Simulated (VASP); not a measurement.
# AlN (Cmc2_1) in VASP: a series of runs

Runs on AlN. Level: PBEsol. Tasks: single point.

Program: VASP 6.6.1. These are calculated values, not measurements. Logs are shortened: lines on timing, memory, paths and dates and some standing lists are left out, and cuts for length are marked.

## (1) The cell of the first run

It takes space group Cmc2_1 (No. 36, orthorhombic). Conventional cell: a = 3.076 Å, b = 5.398 Å, c = 5.048 Å, α = 90.00°, β = 90.00°, γ = 90.00°. Al (site symmetry m) has 4 N at 1.89 to 1.91 Å within 2.5 Å. N (site symmetry m) has 4 Al at 1.89 to 1.91 Å within 2.5 Å.

## (2) Single point, PBEsol

Contents of INCAR:

```
  PREC = Accurate
  ENCUT = 520
  EDIFF = 1E-6
  ISMEAR = 0
  SIGMA = 0.02
  LREAL = False
  LASPH = True
  NELM = 60
  ALGO = Normal
  ISIF = 2
  LWAVE = False
  LCHARG = True
  GGA = PS
  LELF = True
  LVHAR = True
  ISYM = 0
  NBANDS = 16
```

Contents of KPOINTS:

```
Automatic mesh
0
Gamma
  9 5 10
```

Contents of POSCAR:

```
AlN
1.0
    3.0758056077      0.0000000000      0.0000075218
    0.0000000000      5.0477112833      0.0000000000
    1.5379093959      0.0000000000      2.6988416764
Al N
2 2
Direct
    0.3337254472     -0.0031879470      0.3325497823
    0.6662745528      0.4968120530      0.6674502177
    0.3345786083      0.6181879470      0.3308451440
    0.6654213917      0.1181879470      0.6691548560
```

Potentials or basis: VASP PAW PBE potentials, release 64 (Al, N).

Started as:

```sh
$ cat potpaw_PBE.64/Al/POTCAR potpaw_PBE.64/N/POTCAR > POTCAR
$ mpirun -np 1 vasp_std > vasp.out
```

OUTCAR:

```text
PREC = Accurate
   ENCUT = 520
   EDIFF = 1E-6
   ISMEAR = 0
   LREAL = False
   LASPH = True
   NELM = 60
   ISIF = 2
   GGA = PS
   ISYM = 0

 ion  position               nearest neighbor table
   1  0.334  0.997  0.333-   4 1.89   4 1.89   4 1.89   3 1.91   2 3.09   2 3.09   2 3.09   2 3.09
                             2 3.10   2 3.10
   2  0.666  0.497  0.667-   3 1.89   3 1.89   3 1.89   4 1.91   1 3.09   1 3.09   1 3.09   1 3.09
                             1 3.10   1 3.10
   3  0.335  0.618  0.331-   2 1.89   2 1.89   2 1.89   1 1.91
   4  0.665  0.118  0.669-   1 1.89   1 1.89   1 1.89   2 1.91

IMPORTANT INFORMATION: All symmetrisations will be switched off!
NOSYMM: (Re-)initialisation of all symmetry stuff for point group C_1.

----------------------------------------------------------------------------------------

                                     Primitive cell

  volume of cell :      41.9016

  direct lattice vectors                    reciprocal lattice vectors
     3.075805608  0.000000000  0.000007522     0.325118529  0.000000000 -0.185265718
     0.000000000  5.047711283  0.000000000     0.000000000  0.198109587  0.000000000
     1.537909396  0.000000000  2.698841676    -0.000000906  0.000000000  0.370529847

  length of vectors
     3.075805608  5.047711283  3.106269741     0.374199738  0.198109587  0.370529847

  position of ions in fractional coordinates (direct lattice)
     0.333725447  0.996812053  0.332549782
     0.666274553  0.496812053  0.667450218
     0.334578608  0.618187947  0.330845144
     0.665421392  0.118187947  0.669154856

  ion indices of the primitive-cell ions
   primitive index   ion index
                 1           1
                 2           2
                 3           3
                 4           4

----------------------------------------------------------------------------------------

 KPOINTS: Automatic mesh

Automatic generation of k-mesh.
 Grid dimensions read from file:
 generate k-points for:    9    5   10

 Generating k-lattice:

  Cartesian coordinates                     Fractional coordinates (reciprocal lattice)
     0.036124281  0.000000000 -0.020585080     0.111111111  0.000000000  0.000000000
     0.000000000  0.039621917  0.000000000     0.000000000  0.200000000  0.000000000
    -0.000000091  0.000000000  0.037052985     0.000000000  0.000000000  0.100000000

  Length of vectors
     0.041577749  0.039621917  0.037052985

  Shift w.r.t. Gamma in fractional coordinates (k-lattice)
     0.000000000  0.000000000  0.000000000

 -----------------------------------------------------------------------------
|                                                                             |
|           W    W    AA    RRRRR   N    N  II  N    N   GGGG   !!!           |
|           W    W   A  A   R    R  NN   N  II  NN   N  G    G  !!!           |
|           W    W  A    A  R    R  N N  N  II  N N  N  G       !!!           |
|           W WW W  AAAAAA  RRRRR   N  N N  II  N  N N  G  GGG   !            |
|           WW  WW  A    A  R   R   N   NN  II  N   NN  G    G                |
|           W    W  A    A  R    R  N    N  II  N    N   GGGG   !!!           |
|                                                                             |
|     Your reciprocal lattice and k-lattice belong to different lattice       |
|     classes:                                                                |
|                                                                             |
|        The reciprocal lattice is base centered orthorhombic,                |
|        whereas your k-lattice is simple monoclinic.                         |
|                                                                             |
|     Results are often still useful ...                                      |
|                                                                             |
 -----------------------------------------------------------------------------

 WARNING: IBZKPT: internal override: KBLOWUP is changed to .FALSE.
      ... skipping the blow-up phase ...

 Subroutine IBZKPT returns following result:
 ===========================================

 Found    226 irreducible k-points:

 Following reciprocal coordinates:
            Coordinates               Weight
  0.000000  0.000000  0.000000      1.000000
  0.111111  0.000000 -0.000000      2.000000
  0.222222  0.000000  0.000000      2.000000
  0.333333  0.000000  0.000000      2.000000
  0.444444  0.000000  0.000000      2.000000
  0.000000  0.200000  0.000000      2.000000
[... 16 lines left out ...]
 -0.111111  0.400000  0.000000      2.000000
  0.000000  0.000000  0.100000      2.000000
 [... further k-points ...]
   k-points           NKPTS =    226   k-points in BZ     NKDIM =    226   number of bands    NBANDS=     16
   number of dos      NEDOS =    301   number of ions     NIONS =      4
   total plane-waves  NPLWV =  23040
   dimension x,y,z NGX =    24 NGY =   40 NGZ =   24
   dimension x,y,z NGXF=    48 NGYF=   80 NGZF=   48
   ions per type =               2   2
   NGX,Y,Z   is equivalent  to a cutoff of  12.97, 13.17, 12.84 a.u.
   NGXF,Y,Z  is equivalent  to a cutoff of  25.94, 26.35, 25.69 a.u.
 SYSTEM =  unknown system
   PREC   = accura    normal or accurate (medium, high low for compatibility)
   ISTART =      0    job   : 0-new  1-cont  2-samecut
   ICHARG =      2    charge: 1-file 2-atom 10-const
   ISPIN  =      1    spin polarized calculation?
   LNONCOLLINEAR =      F non collinear calculations
   LSORBIT =      F    spin-orbit coupling
   LASPH  =      T    aspherical Exc in radial PAW
   ENCUT  =  520.0 eV  38.22 Ry    6.18 a.u.   5.72  9.39  5.78*2*pi/ulx,y,z
   NELM   =     60;   NELMIN=  2; NELMDL= -5     # of ELM steps
   EDIFF  = 0.1E-05   stopping-criterion for ELM
   LREAL  =      F    real-space projection
   EDIFFG = 0.1E-04   stopping-criterion for IOM
   NSW    =      0    number of steps for IOM
   IBRION =     -1    ionic relax: 0-MD 1-quasi-New 2-CG
   NFREE  =      0    steps in history (QN), initial steepest desc. (CG)
   ISIF   =      2    stress and relaxation
   ISYM   =      0    0-nonsym 1-usesym 2-fastsym
   POTIM  = 0.5000    time-step for ionic-motion
   TEBEG  =    0.0;   TEEND  =   0.0 temperature during run
   PSTRESS=    0.0 pullay stress
   NELECT =      16.0000    total number of electrons
   NUPDOWN=      -1.0000    fix difference up-down
   EMIN   =  10.00;   EMAX   =-10.00  energy-range for DOS
   EFERMI =   0.00;   METHOD = LEGACY
   ISMEAR =     0;   SIGMA  =   0.02  broadening in eV -4-tet -1-fermi 0-gaus
   EFERMI_NEDOS =   21; number of points for ismear=-14 and -15
   IALGO  =     38    algorithm
   IMIX   =      4    mixing-type and parameters
     AMIX     =   0.40;   BMIX     =  1.00
     AMIX_MAG =   1.60;   BMIX_MAG =  1.00
  volume/ion in A,a.u.               =      10.48        70.69
  Fermi-wavevector in a.u.,A,eV,Ry     =   1.187695  2.244417 19.192627  1.410618
  Thomas-Fermi vector in A             =   2.323840
   LORBIT       =      0    0 simple, 1 ext, 2 COOP (PROOUT), +10 PAW based schemes
   GGA     = PS    functional components
   LHFCALC =     F    Hartree Fock is set to
   AEXX    =    0.0000 exact exchange contribution
   IVDW    =     0    specifies the selected vdW correction
   LEPSILON=     F    determine dielectric tensor
   LRPA    =     F    only Hartree local field effects (RPA)
 non-spin polarized calculation
 Gauss-broadening in eV      SIGMA  =   0.02
  energy-cutoff  :      520.00
  volume of cell :       41.90
 maximum number of plane-waves:      1144
   NGX = 11   NGY = 19   NGZ = 11

 number of electron      15.9999996 magnetization

 Free energy of the ion-electron system (eV)
  ---------------------------------------------------
  ext. energy  EPLUGINS =         0.00000000
  ---------------------------------------------------
  free energy    TOTEN  =       -31.30142574 eV

  energy without entropy =      -31.30142574  energy(sigma->0) =      -31.30142574

 E-fermi :   6.0348     XC(G=0): -11.0946

 val. band max:        5.9212419410   @ k =   0.0000   0.0000   0.0000
 cond. band min:      10.1097213152   @ k =   0.0000   0.0000   0.0000
 fundamental gap:      4.1884793741
 Fermi energy:         6.0348217311

 k-point     1 :       0.0000    0.0000    0.0000
  band No.  band energies     occupation
      1      -9.1135      2.00000
      2      -7.0146      2.00000
      3      -0.0763      2.00000
      4       5.1971      2.00000
      5       5.3196      2.00000
      6       5.8171      2.00000
[... 8 lines left out ...]
     15      19.0883      0.00000
     16      19.2460      0.00000

 k-point     2 :       0.1111    0.0000   -0.0000
  band No.  band energies     occupation
      1      -8.9521      2.00000
      2      -6.9193      2.00000
      3       0.1159      2.00000
      4       4.5626      2.00000
      5       5.0214      2.00000
      6       5.1857      2.00000
[... 8 lines left out ...]
     15      18.9665      0.00000
     16      19.0797      0.00000

 k-point     3 :       0.2222    0.0000    0.0000
  band No.  band energies     occupation
      1      -8.4935      2.00000
      2      -6.6769      2.00000
      3       0.6741      2.00000
      4       3.0194      2.00000
      5       3.8924      2.00000
      6       4.6074      2.00000
[... 8 lines left out ...]
     15      18.0408      0.00000
     16      18.9522      0.00000
[... 362 lines left out ...]
 k-point    23 :      -0.1111    0.4000    0.0000
  band No.  band energies     occupation
      1      -8.3910      2.00000
      2      -7.7897      2.00000
      3       1.8124      2.00000
      4       3.3129      2.00000
      5       4.9358      2.00000
      6       5.2563      2.00000
[... 8 lines left out ...]
     15      18.0259      0.00000
     16      18.1598      0.00000

 k-point    24 :       0.0000    0.0000    0.1000
  band No.  band energies     occupation
      1      -8.9853      2.00000
      2      -6.9396      2.00000
      3       0.0765      2.00000
      4       4.5958      2.00000
      5       5.1596      2.00000
      6       5.2403      2.00000
[... 8 lines left out ...]
     15      18.8823      0.00000
     16      19.3074      0.00000

 [... further k-points ...]

------------------------ aborting loop because EDIFF is reached ----------------------------------------

  FORCE on cell =-STRESS in cart. coord.  units (eV):
  Direction    XX          YY          ZZ          XY          YZ          ZX
  --------------------------------------------------------------------------------------
  -------------------------------------------------------------------------------------
  Total        0.8495478     -0.9413614     -0.0160743      0.0000000     -0.0000003     -0.0001516
  in kB       32.4839030    -35.9945512     -0.6146282      0.0000007     -0.0000124     -0.0057985
  external PRESSURE =      -1.3750922 kB  Pullay stress =       0.0000000 kB

 VOLUME and BASIS-vectors are now :
 -----------------------------------------------------------------------------
  energy-cutoff  :      520.00
  volume of cell :       41.90
      direct lattice vectors                 reciprocal lattice vectors
     3.075805608  0.000000000  0.000007522     0.325118529  0.000000000 -0.185265718
     0.000000000  5.047711283  0.000000000     0.000000000  0.198109587  0.000000000
     1.537909396  0.000000000  2.698841676    -0.000000906  0.000000000  0.370529847

 POSITION                                       TOTAL-FORCE (eV/Angst)
 -----------------------------------------------------------------------------------
      1.53791      5.03162      0.89750        -0.000012     -0.001058     -0.000913
      3.07581      2.50776      1.80135         0.000012     -0.001054      0.000914
      1.53791      3.12043      0.89290        -0.000015      0.001057     -0.001068
      3.07581      0.59658      1.80595         0.000015      0.001055      0.001067
 -----------------------------------------------------------------------------------
    total drift:                               -0.000001     -0.000317     -0.000002

  FREE ENERGIE OF THE ION-ELECTRON SYSTEM (eV)
  ---------------------------------------------------
  free  energy   TOTEN  =       -31.3014257425 eV

  energy  without entropy=      -31.3014257425  energy(sigma->0) =      -31.30142574
```

Run time: 38 s. Hardware: 1 thread of Intel Xeon 6975P-C (Granite Rapids), shared host; peak memory 0.24 GiB.

What came out:

* Free energy: -31.3014 eV
* Pressure: -0.1 GPa
* Band gap on the k mesh: 4.19 eV

Levels at points of the mesh, in eV from the valence-band top:
```
           k point  band 4  band 5  band 6  band 7  band 8  band 9  band 10  band 11  band 12  band 13
(0.00, 0.00, 0.00)   -0.72   -0.60   -0.10   -0.01    0.00    4.19     6.81    10.46    11.18    11.44
(0.00, 0.00, 0.50)   -4.17   -3.30   -1.80   -1.76   -0.50    5.69     5.97     8.27    10.19    11.11
```

Caveat: the stress differs along the axes, from -4 to 3 GPa; the PAW data sets were made with another functional, which shifts forces and pressure a little.

## (3) Single point, PBEsol

Contents of INCAR:

```
SYSTEM = AlN
  PREC = Accurate
  ENCUT = 520
  EDIFF = 1E-6
  ISMEAR = 0
  SIGMA = 0.02
  LREAL = .FALSE.
  LASPH = .TRUE.
  NELM = 100
  ALGO = Normal
  ISIF = 2
  LWAVE = .FALSE.
  LCHARG = .TRUE.
  GGA = PS
  LELF = .TRUE.
  LVHAR = .TRUE.
  ISYM = 0
  NBANDS = 16
```

Contents of KPOINTS:

```
Automatic mesh
0
G
  9 5 10
  0 0 0
```

Contents of POSCAR:

```
AlN
1.0
    3.0758056077      0.0000000000      0.0000000000
    0.0000000000      5.0477112833      0.0000000000
    1.5379028038      0.0000000000      2.6956040290
Al N
2 2
Direct
    0.3333333333     -0.0015080759      0.3333333333
    0.6666666667      0.4984919241      0.6666666667
    0.3333333333      0.6165080759      0.3333333333
    0.6666666667      0.1165080759      0.6666666667
```

Potentials or basis: VASP PAW PBE potentials, release 64 (Al, N).

Started as:

```sh
$ cat potpaw_PBE.64/Al/POTCAR potpaw_PBE.64/N/POTCAR > POTCAR
$ mpirun -np 1 vasp_std > vasp.out
```

Run time: 37 s. Hardware: 1 thread of Intel Xeon 6975P-C (Granite Rapids), shared host; peak memory 0.24 GiB.

It converged, with:

```yaml
Free_energy: -31.2965 eV
Pressure: 0.2 GPa
Largest_force: 0.249 eV/Å
Band_gap_on_the_k_mesh: 4.15 eV
```

Forces on the atoms (eV/Å):
```
Al   0.000 -0.213 -0.112
Al   0.000 -0.213  0.112
N    0.000  0.213 -0.130
N    0.000  0.213  0.130
```

Stress tensor (GPa, compression positive):
```
 4.87  0.00  0.00
 0.00 -4.84  0.00
 0.00  0.00  0.57
```

Levels at points of the mesh, in eV from the valence-band top:
```tsv
k point	band 4	band 5	band 6	band 7	band 8	band 9	band 10	band 11	band 12	band 13
(0.00, 0.00, 0.00)	-0.77	-0.70	-0.17	-0.10	0.00	4.15	6.79	10.46	11.16	11.38
(0.00, 0.00, 0.50)	-4.21	-3.35	-1.89	-1.74	-0.59	5.62	5.95	8.19	10.16	11.07
```

Caveat: the stress differs along the axes, from -5 to 5 GPa; the PAW data sets were made with another functional, which shifts forces and pressure a little.

## (4) Single point, PBEsol, collinear spin, ferromagnetic start

Contents of INCAR:

```
SYSTEM = AlN
PREC     = Accurate       ! precision mode
ENCUT    = 520            ! plane-wave cutoff, eV
EDIFF    = 1E-6           ! SCF threshold, eV
ISMEAR   = 0              ! smearing method
SIGMA    = 0.02           ! smearing width, eV
LREAL    = .False.        ! projectors in reciprocal space
LASPH    = .True.         ! aspherical terms in the spheres
NELM     = 150            ! most SCF steps
ALGO     = Normal         ! electronic algorithm
ISIF     = 2              ! what is computed and relaxed
LWAVE    = .False.        ! write WAVECAR
LCHARG   = .True.         ! write CHGCAR
ISPIN    = 2              ! spin polarisation
MAGMOM   = 2 3 1 2        ! initial moments
LORBIT   = 11             ! projections on sites
GGA      = PS             ! functional
LELF     = .True.         ! ELF
LVHAR    = .True.       
ISYM     = 0            
NBANDS   = 20             ! bands
```

Contents of KPOINTS:

```
Automatic mesh
0
Gamma
  9 5 10
  0.5 0.5 0.5
```

Contents of POSCAR:

```
AlN
1.0
    3.0758056077      0.0000000000      0.0000075218
    0.0000000000      5.0477112833      0.0000000000
    1.5379093959      0.0000000000      2.6988416764
Al N
2 2
Direct
    0.3337254472     -0.0031879470      0.3325497823
    0.6662745528      0.4968120530      0.6674502177
    0.3345786083      0.6181879470      0.3308451440
    0.6654213917      0.1181879470      0.6691548560
```

Started as:

```sh
$ cat potpaw_PBE.64/Al/POTCAR potpaw_PBE.64/N/POTCAR > POTCAR
$ mpirun -np 1 vasp_std > vasp.out
```

Wall time 1.8 min (1 thread of Intel Xeon 6975P-C (Granite Rapids), shared host); peak memory 0.36 GiB.

The run converged. Its results:

- Free energy: -31.3015 eV
- Pressure: -0.1 GPa
- Band gap on the k mesh: 4.62 eV
- Net moment: 0.00 μB per cell
- Valence electrons inside the program's atomic spheres: Al 0.81; N 3.84

Stress tensor (GPa, compression positive):
```
 3.30  0.00  0.00
 0.00 -3.55  0.00
 0.00  0.00 -0.01
```

Levels at points of the mesh, in eV from the valence-band top:
Spin up:
| k point | band 5 | band 6 | band 7 | band 8 | band 9 | band 10 | band 11 | band 12 |
| --- | --- | --- | --- | --- | --- | --- | --- | --- |
| (0.06, 0.10, 0.05) | -0.64 | -0.32 | -0.05 | 0.00 | 4.62 | 7.06 | 10.31 | 11.13 |
Spin down:
| k point | band 6 | band 7 | band 8 | band 9 | band 10 | band 11 |
| --- | --- | --- | --- | --- | --- | --- |
| (0.06, 0.10, 0.05) | -0.32 | -0.05 | 0.00 | 4.62 | 7.06 | 10.31 |

Caveat: the stress differs along the axes, from -4 to 3 GPa; the PAW data sets were made with another functional, which shifts forces and pressure a little; a shifted mesh leaves out Γ, where band edges can lie. A k mesh can miss the band edges.

## (5) The runs side by side

```tsv
spin	cell	k mesh	gap on the mesh (eV)	pressure (GPa)
off	a = 3.076, b = 5.048, c = 3.106 Å, angles 90.0, 60.3, 90.0°, 4 atoms, atomic positions A	9 × 5 × 10	4.19	-0.1
off	a = 3.076, b = 5.048, c = 3.103 Å, angles 90.0, 60.3, 90.0°, 4 atoms, atomic positions B	9 × 5 × 10	4.15	0.2
collinear, ferromagnetic start	a = 3.076, b = 5.048, c = 3.106 Å, angles 90.0, 60.3, 90.0°, 4 atoms, atomic positions A	9 × 5 × 10, shifted	4.62	-0.1
```

Alike in all rows: task single point; level PBEsol; potentials or basis VASP PAW PBE potentials, release 64 (Al, N); cutoff (eV) 520; smearing gaussian 0.02 eV.

Caveats: the PAW data sets were made with another functional, which shifts forces and pressure a little; the stress differs along the axes, from -4 to 3 GPa (at least some runs); the stress differs along the axes, from -5 to 5 GPa (at least some runs); a shifted mesh leaves out Γ, where band edges can lie (at least some runs).

Total energies depend on the potentials used, so only differences within one code and one set of settings carry meaning.
